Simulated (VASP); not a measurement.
# ThS (P6_3/mmc) in VASP: a series of runs

ThS is run at these levels: LDA; tasks: single point.

All numbers are computed with VASP 6.6.1; they aren't measurements. Logs are shortened: lines on timing, memory, paths and dates and some standing lists are left out, and cuts for length are marked.

## 1. The cell of the first run

Symmetry: P6_3/mmc, No. 194, hexagonal system. The conventional cell has a = 3.629 Å, b = 3.629 Å, c = 7.892 Å, α = 90.00°, β = 90.00°, γ = 120.00°. Th (site symmetry -3m) has 6 S at 2.88 Å and 8 Th at 3.63 to 3.95 Å within 4.0 Å. S (site symmetry -6m2) has 6 Th at 2.88 Å and 6 S at 3.63 Å within 3.8 Å.

## 2. Single point, LDA

INCAR reads:

```
SYSTEM = ThS
ALGO     = Normal         ! electronic algorithm
EDIFF    = 1E-6           ! SCF threshold, eV
ENCUT    = 520            ! plane-wave cutoff, eV
GGA      = CA             ! functional
ISIF     = 2              ! what is computed and relaxed
ISMEAR   = 0              ! smearing method
LASPH    = .TRUE.         ! aspherical terms in the spheres
LCHARG   = .TRUE.         ! write CHGCAR
LELF     = .TRUE.         ! ELF
LREAL    = .FALSE.        ! projectors in reciprocal space
LVHAR    = .TRUE.       
LWAVE    = .FALSE.        ! write WAVECAR
NBANDS   = 26             ! bands
NELM     = 100            ! most SCF steps
PREC     = Accurate       ! precision mode
SIGMA    = 0.05           ! smearing width, eV
```

KPOINTS reads:

```
k-points
0
G
  10 10 4
  0 0 0
```

POSCAR reads:

```
ThS
1.0
    3.6292857312      0.0000000000      0.0000000000
   -1.8146428656      3.1430536408      0.0000000000
    0.0000000000      0.0000000000      7.8921096388
Th S
2 2
Direct
    0.0000000000      0.0000000000      0.0000000000
    0.0000000000      0.0000000000      0.5000000000
    0.3333333333      0.6666666667      0.2500000000
    0.6666666667      0.3333333333      0.7500000000
```

Potentials or basis: VASP PAW LDA potentials, release 64 (Th, S).

Started as:

```sh
> cat potpaw_LDA.64/Th/POTCAR potpaw_LDA.64/S/POTCAR > POTCAR
> mpirun -np 1 vasp_std > vasp.out
```

OUTCAR:

```text
SYSTEM = ThS
   EDIFF = 1E-6
   ENCUT = 520
   GGA = CA
   ISIF = 2
   ISMEAR = 0
   LASPH = .TRUE.
   LREAL = .FALSE.
   NELM = 100
   PREC = Accurate

 ion  position               nearest neighbor table
   1  0.000  0.000  0.000-   3 2.88   4 2.88   3 2.88   4 2.88   4 2.88   3 2.88
   2  0.000  0.000  0.500-   3 2.88   4 2.88   3 2.88   4 2.88   4 2.88   3 2.88
   3  0.333  0.667  0.250-   1 2.88   2 2.88   1 2.88   2 2.88   1 2.88   2 2.88
   4  0.667  0.333  0.750-   1 2.88   2 2.88   1 2.88   2 2.88   1 2.88   2 2.88

  LATTYP: Found a hexagonal cell.
 ALAT       =     3.6292857312
 C/A-ratio  =     2.1745627717

  Lattice vectors:

 A1 = (   3.6292857312,   0.0000000000,   0.0000000000)
 A2 = (  -1.8146428656,   3.1430536408,   0.0000000000)
 A3 = (   0.0000000000,   0.0000000000,   7.8921096388)

Analysis of symmetry for initial positions (statically):
=====================================================================
 Subroutine PRICEL returns:
 Original cell was already a primitive cell.

 Routine SETGRP: Setting up the symmetry group for a
 hexagonal supercell.

 Subroutine GETGRP returns: Found 24 space group operations
 (whereof 12 operations were pure point group operations)
 out of a pool of 24 trial point group operations.

The static configuration has the point symmetry D_3d.
 The point group associated with its full space group is D_6h.

Analysis of symmetry for dynamics (positions and initial velocities):
=====================================================================
 Subroutine PRICEL returns:
 Original cell was already a primitive cell.

 Routine SETGRP: Setting up the symmetry group for a
 hexagonal supercell.

 Subroutine GETGRP returns: Found 24 space group operations
 (whereof 12 operations were pure point group operations)
 out of a pool of 24 trial point group operations.

The dynamic configuration has the point symmetry D_3d.
 The point group associated with its full space group is D_6h.

 Subroutine INISYM returns: Found 24 space group operations
 (whereof 12 operations are pure point group operations),
 and found     1 'primitive' translations

----------------------------------------------------------------------------------------

                                     Primitive cell

  volume of cell :      90.0256

  direct lattice vectors                    reciprocal lattice vectors
     3.629285731  0.000000000  0.000000000     0.275536310  0.159080963  0.000000000
    -1.814642866  3.143053641  0.000000000     0.000000000  0.318161926  0.000000000
     0.000000000  0.000000000  7.892109639     0.000000000  0.000000000  0.126708833

  length of vectors
     3.629285731  3.629285731  7.892109639     0.318161926  0.318161926  0.126708833

  position of ions in fractional coordinates (direct lattice)
     0.000000000  0.000000000  0.000000000
     0.000000000  0.000000000  0.500000000
     0.333333333  0.666666667  0.250000000
     0.666666667  0.333333333  0.750000000

  ion indices of the primitive-cell ions
   primitive index   ion index
                 1           1
                 2           2
                 3           3
                 4           4

----------------------------------------------------------------------------------------

 KPOINTS: k-points

Automatic generation of k-mesh.
 Grid dimensions read from file:
 generate k-points for:   10   10    4

 Generating k-lattice:

  Cartesian coordinates                     Fractional coordinates (reciprocal lattice)
     0.027553631  0.015908096  0.000000000     0.100000000 -0.000000000  0.000000000
     0.000000000  0.031816193  0.000000000     0.000000000  0.100000000  0.000000000
     0.000000000  0.000000000  0.031677208     0.000000000  0.000000000  0.250000000

  Length of vectors
     0.031816193  0.031816193  0.031677208

  Shift w.r.t. Gamma in fractional coordinates (k-lattice)
     0.000000000  0.000000000  0.000000000

 Subroutine IBZKPT returns following result:
 ===========================================

 Found     42 irreducible k-points:

 Following reciprocal coordinates:
            Coordinates               Weight
  0.000000  0.000000  0.000000      1.000000
  0.100000  0.000000  0.000000      6.000000
  0.200000  0.000000  0.000000      6.000000
  0.300000  0.000000  0.000000      6.000000
  0.400000  0.000000  0.000000      6.000000
  0.500000  0.000000  0.000000      3.000000
[... 16 lines left out ...]
  0.300000  0.100000  0.250000     24.000000
  0.400000  0.100000  0.250000     24.000000
 [... further k-points ...]
   k-points           NKPTS =     42   k-points in BZ     NKDIM =     42   number of bands    NBANDS=     26
   number of dos      NEDOS =    301   number of ions     NIONS =      4
   total plane-waves  NPLWV =  47040
   dimension x,y,z NGX =    28 NGY =   28 NGZ =   60
   dimension x,y,z NGXF=    56 NGYF=   56 NGZF=  120
   ions per type =               2   2
   NGX,Y,Z   is equivalent  to a cutoff of  12.83, 12.83, 12.64 a.u.
   NGXF,Y,Z  is equivalent  to a cutoff of  25.65, 25.65, 25.28 a.u.
 SYSTEM =  ThS
   PREC   = accura    normal or accurate (medium, high low for compatibility)
   ISTART =      0    job   : 0-new  1-cont  2-samecut
   ICHARG =      2    charge: 1-file 2-atom 10-const
   ISPIN  =      1    spin polarized calculation?
   LNONCOLLINEAR =      F non collinear calculations
   LSORBIT =      F    spin-orbit coupling
   LASPH  =      T    aspherical Exc in radial PAW
   ENCUT  =  520.0 eV  38.22 Ry    6.18 a.u.   6.75  6.75 14.67*2*pi/ulx,y,z
   NELM   =    100;   NELMIN=  2; NELMDL= -5     # of ELM steps
   EDIFF  = 0.1E-05   stopping-criterion for ELM
   LREAL  =      F    real-space projection
   EDIFFG = 0.1E-04   stopping-criterion for IOM
   NSW    =      0    number of steps for IOM
   IBRION =     -1    ionic relax: 0-MD 1-quasi-New 2-CG
   NFREE  =      0    steps in history (QN), initial steepest desc. (CG)
   ISIF   =      2    stress and relaxation
   ISYM   =      2    0-nonsym 1-usesym 2-fastsym
   POTIM  = 0.5000    time-step for ionic-motion
   TEBEG  =    0.0;   TEEND  =   0.0 temperature during run
   PSTRESS=    0.0 pullay stress
   NELECT =      36.0000    total number of electrons
   NUPDOWN=      -1.0000    fix difference up-down
   EMIN   =  10.00;   EMAX   =-10.00  energy-range for DOS
[... 5 lines left out ...]
     AMIX     =   0.40;   BMIX     =  1.00
     AMIX_MAG =   1.60;   BMIX_MAG =  1.00
  volume/ion in A,a.u.               =      22.51       151.88
  Fermi-wavevector in a.u.,A,eV,Ry     =   1.206110  2.279218 19.792419  1.454702
  Thomas-Fermi vector in A             =   2.341787
   LORBIT       =      0    0 simple, 1 ext, 2 COOP (PROOUT), +10 PAW based schemes
   GGA     = CA    functional components
   LHFCALC =     F    Hartree Fock is set to
   AEXX    =    0.0000 exact exchange contribution
   IVDW    =     0    specifies the selected vdW correction
   LEPSILON=     F    determine dielectric tensor
   LRPA    =     F    only Hartree local field effects (RPA)
 non-spin polarized calculation
 Gauss-broadening in eV      SIGMA  =   0.05
  energy-cutoff  :      520.00
  volume of cell :       90.03
 maximum number of plane-waves:      2454
 NGX is ok and might be reduce to    28
   NGX = 13   NGY = 13   NGZ = 29

 number of electron      35.9999996 magnetization

 Free energy of the ion-electron system (eV)
  ---------------------------------------------------
  ext. energy  EPLUGINS =         0.00000000
  ---------------------------------------------------
  free energy    TOTEN  =       -33.01588883 eV

  energy without entropy =      -33.01202464  energy(sigma->0) =      -33.01395673

 E-fermi :   8.5471     XC(G=0): -11.3093

 val. band max:        8.5318563579   @ k =   0.2000   0.1000   0.2500
 cond. band min:       8.5813672075   @ k =   0.1000   0.1000   0.5000
 fundamental gap:      0.0495108496
 Fermi energy:         8.5471012320

 k-point     1 :       0.0000    0.0000    0.0000
  band No.  band energies     occupation
      1     -30.9530      2.00000
      2     -30.9227      2.00000
      3     -10.4825      2.00000
      4      -9.0737      2.00000
      5      -8.2646      2.00000
      6      -8.2646      2.00000
[... 18 lines left out ...]
     25      10.1834      0.00000
     26      10.2824      0.00000

 k-point     2 :       0.1000    0.0000    0.0000
  band No.  band energies     occupation
      1     -30.9400      2.00000
      2     -30.9101      2.00000
      3     -10.4079      2.00000
      4      -9.0388      2.00000
      5      -8.5674      2.00000
      6      -8.3904      2.00000
[... 18 lines left out ...]
     25      10.2613      0.00000
     26      10.3226      0.00000

 k-point     3 :       0.2000    0.0000    0.0000
  band No.  band energies     occupation
      1     -30.9056      2.00000
      2     -30.8767      2.00000
      3     -10.2014      2.00000
      4      -9.1897      2.00000
      5      -8.9502      2.00000
      6      -8.8799      2.00000
[... 18 lines left out ...]
     25      10.4399      0.00000
     26      10.6274      0.00000

 k-point     4 :       0.3000    0.0000    0.0000
  band No.  band energies     occupation
      1     -30.8626      2.00000
      2     -30.8351      2.00000
      3      -9.9759      2.00000
      4      -9.7299      2.00000
      5      -9.4281      2.00000
      6      -8.8241      2.00000
[... 18 lines left out ...]
     25      10.6148      0.00000
     26      10.6594      0.00000

 k-point     5 :       0.4000    0.0000    0.0000
  band No.  band energies     occupation
      1     -30.8274      2.00000
      2     -30.8010      2.00000
      3     -10.2650      2.00000
      4      -9.8247      2.00000
      5      -9.5816      2.00000
      6      -8.7235      2.00000
[... 18 lines left out ...]
     25      10.8385      0.00000
     26      10.8927      0.00000

 k-point     6 :       0.5000    0.0000    0.0000
  band No.  band energies     occupation
      1     -30.8139      2.00000
      2     -30.7879      2.00000
      3     -10.4100      2.00000
      4      -9.9683      2.00000
      5      -9.4642      2.00000
      6      -8.7029      2.00000
[... 427 lines left out ...]
 k-point    21 :       0.1000    0.1000    0.2500
  band No.  band energies     occupation
      1     -30.9120      2.00000
      2     -30.8914      2.00000
      3     -10.1279      2.00000
      4      -9.2928      2.00000
      5      -8.8818      2.00000
      6      -8.7490      2.00000
[... 18 lines left out ...]
     25      10.4363      0.00000
     26      10.4713      0.00000

 k-point    22 :       0.2000    0.1000    0.2500
  band No.  band energies     occupation
      1     -30.8734      2.00000
      2     -30.8537      2.00000
      3      -9.9077      2.00000
      4      -9.5483      2.00000
      5      -9.2282      2.00000
      6      -9.0233      2.00000
[... 18 lines left out ...]
     25      10.5248      0.00000
     26      10.7064      0.00000

 k-point    23 :       0.3000    0.1000    0.2500
  band No.  band energies     occupation
      1     -30.8345      2.00000
      2     -30.8156      2.00000
      3     -10.0118      2.00000
      4      -9.7542      2.00000
      5      -9.5169      2.00000
      6      -8.9102      2.00000
[... 18 lines left out ...]
     25      10.7117      0.00000
     26      10.8111      0.00000

 k-point    24 :       0.4000    0.1000    0.2500
  band No.  band energies     occupation
      1     -30.8101      2.00000
      2     -30.7918      2.00000
      3     -10.2600      2.00000
      4      -9.9586      2.00000
      5      -9.3739      2.00000
      6      -8.8542      2.00000
[... 18 lines left out ...]
     25      10.9100      0.00000
     26      10.9830      0.00000

 [... further k-points ...]

------------------------ aborting loop because EDIFF is reached ----------------------------------------

  FORCE on cell =-STRESS in cart. coord.  units (eV):
  Direction    XX          YY          ZZ          XY          YZ          ZX
  --------------------------------------------------------------------------------------
  -------------------------------------------------------------------------------------
  Total        0.0837270      0.0837270      0.1395042      0.0000000     -0.0000000      0.0000000
  in kB        1.4900813      1.4900813      2.4827429      0.0000000     -0.0000000      0.0000000
  external PRESSURE =       1.8209685 kB  Pullay stress =       0.0000000 kB

 VOLUME and BASIS-vectors are now :
 -----------------------------------------------------------------------------
  energy-cutoff  :      520.00
  volume of cell :       90.03
      direct lattice vectors                 reciprocal lattice vectors
     3.629285731  0.000000000  0.000000000     0.275536310  0.159080963  0.000000000
    -1.814642866  3.143053641  0.000000000     0.000000000  0.318161926  0.000000000
     0.000000000  0.000000000  7.892109639     0.000000000  0.000000000  0.126708833

 POSITION                                       TOTAL-FORCE (eV/Angst)
 -----------------------------------------------------------------------------------
      0.00000      0.00000      0.00000         0.000000     -0.000000      0.000000
      0.00000      0.00000      3.94605         0.000000     -0.000000      0.000000
     -0.00000      2.09537      1.97303        -0.000000      0.000000     -0.000000
      1.81464      1.04768      5.91908         0.000000     -0.000000      0.000000
 -----------------------------------------------------------------------------------
    total drift:                                0.000000     -0.000000      0.000000

  FREE ENERGIE OF THE ION-ELECTRON SYSTEM (eV)
  ---------------------------------------------------
  free  energy   TOTEN  =       -33.0158888286 eV

  energy  without entropy=      -33.0120246370  energy(sigma->0) =      -33.01395673
```

Run time: 1.9 min. Hardware: 1 thread of Intel Xeon Platinum 8259CL at 2.50GHz (Skylake/Cascade Lake), shared host; peak memory 0.24 GiB.

What came out:

```yaml
Free_energy: -33.0159 eV
Pressure: 0.2 GPa
Band_gap_on_the_k_mesh: zero (bands 18 and 19 overlap by 0.55 eV)
```

Caveat: spin-orbit coupling is left out, which moves the levels of the heavy elements.

## 3. Single point, LDA

INCAR reads:

```
  PREC = Accurate
  ENCUT = 520
  EDIFF = 1E-7
  ISMEAR = 0
  SIGMA = 0.05
  LREAL = F
  LASPH = T
  NELM = 100
  ALGO = Normal
  ISIF = 2
  LWAVE = F
  LCHARG = F
  NBANDS = 26
```

KPOINTS reads:

```
Automatic mesh
0
Gamma
  10 10 4
```

POSCAR reads:

```
ThS
1.0
    3.6272960248      0.0000000000      0.0000000000
   -1.8136480124      3.1413305045      0.0000000000
    0.0000000000      0.0000000000      7.8877828974
Th S
2 2
Direct
    0.0000000000      0.0000000000      0.0000000000
    0.0000000000      0.0000000000      0.5000000000
    0.3333333333      0.6666666667      0.2500000000
    0.6666666667      0.3333333333      0.7500000000
```

Potentials or basis: VASP PAW LDA potentials, release 64 (Th, S).

Started as:

```sh
> cat potpaw_LDA.64/Th/POTCAR potpaw_LDA.64/S/POTCAR > POTCAR
> mpirun -np 1 vasp_std > vasp.out
```

Wall time 1.8 min (1 thread of Intel Xeon Platinum 8259CL at 2.50GHz (Skylake/Cascade Lake), shared host); peak memory 0.24 GiB.

Results (log left out):

- Free energy: -33.0156 eV
- Pressure: 0.4 GPa
- Band gap on the k mesh: zero (bands 18 and 19 overlap by 0.55 eV)

Stress tensor (GPa, compression positive):
```
0.33 0.00 0.00
0.00 0.33 0.00
0.00 0.00 0.48
```

Levels at points of the mesh, in eV from the Fermi level:
| k point | band 15 | band 16 | band 17 | band 18 | band 19 | band 20 | band 21 | band 22 |
| --- | --- | --- | --- | --- | --- | --- | --- | --- |
| (0.00, 0.00, 0.00) | -2.85 | -2.85 | -2.55 | 0.29 | 0.71 | 0.71 | 1.18 | 1.25 |
| (0.50, 0.00, 0.00) | -3.25 | -2.98 | -2.15 | -1.32 | 1.09 | 1.64 | 1.66 | 1.75 |
| (0.00, 0.00, 0.50) | -3.29 | -3.29 | -1.19 | -1.19 | 0.97 | 0.97 | 1.20 | 1.20 |
| (0.50, 0.00, 0.50) | -3.70 | -3.70 | -1.26 | -1.26 | 1.24 | 1.24 | 1.69 | 1.69 |

Caveat: spin-orbit coupling is left out, which moves the levels of the heavy elements.

The gap in the log of VASP goes by the Fermi energy; the results here count the filled bands.